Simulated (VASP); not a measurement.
Set up this calculation in VASP 6.6.1, as the native input.

| Item | Value |
| --- | --- |
| Task | single point |
| Functional | PBE |
| Potentials or basis | VASP PAW PBE potentials, release 64 (Sc_sv, C) |
| Cutoff | 600 eV |
| k mesh | 4 × 4 × 4 |
| Occupations | gaussian, width 0.1 eV |
| Spin | no spin polarisation |
| Dipole correction | no |
| Further INCAR settings | ALGO = Normal; EDIFF = 1e-06; NBANDS = 32 |

The structure of ScC8 lies in POSCAR:

```
ScC8
1.0
   -2.9060695300      2.9060695300      2.9060695300
    2.9060695300     -2.9060695300      2.9060695300
    2.9060695300      2.9060695300     -2.9060695300
Sc C
1 8
Direct
    0.0000000000      0.0000000000      0.0000000000
    0.6238900000      0.6238900000      0.6238900000
    0.0000000000      0.0000000000      0.3761100000
    0.0000000000      0.3761100000      0.0000000000
    0.3761100000      0.0000000000      0.0000000000
    0.0000000000      0.0000000000      0.6238900000
    0.3761100000      0.3761100000      0.3761100000
    0.0000000000      0.6238900000      0.0000000000
    0.6238900000      0.0000000000      0.0000000000
```

The cell was generated, and may not be a known phase.

The input as run:

INCAR

```
SYSTEM = ScC8
PREC = Accurate
ENCUT = 600
EDIFF = 1E-6
ISMEAR = 0
SIGMA = 0.1
LREAL = .FALSE.
LASPH = .TRUE.
NELM = 120
ALGO = Normal
ISIF = 2
LWAVE = .FALSE.
LCHARG = .FALSE.
GGA = PE
NBANDS = 32
GGA_COMPAT = .FALSE.
```

KPOINTS

```
regular mesh
0
G
  4 4 4
  0 0 0
```

Potentials or basis: VASP PAW PBE potentials, release 64 (Sc_sv, C).

Command:

```console
$ cat potpaw_PBE.64/Sc_sv/POTCAR potpaw_PBE.64/C/POTCAR > POTCAR
$ mpirun -np 1 vasp_std > vasp.out
```

Results of the run:

| Property | Result |
| --- | --- |
| Pressure | 50.5 GPa |
| Largest force | 0.261 eV/Å |
| Band gap on the k mesh | zero (an odd number of electrons rules out a gap without spin polarisation) |

Caveat: the k points lie up to 0.38 Å⁻¹ apart, too coarse for converged energies and pressures of a metal; an odd number of electrons without spin polarisation forces a metal; a magnetic or distorted state may lie lower.

Run time: 32 s on 1 thread of Intel Xeon 8481C, with other jobs on the host, peak memory 0.24 GiB.
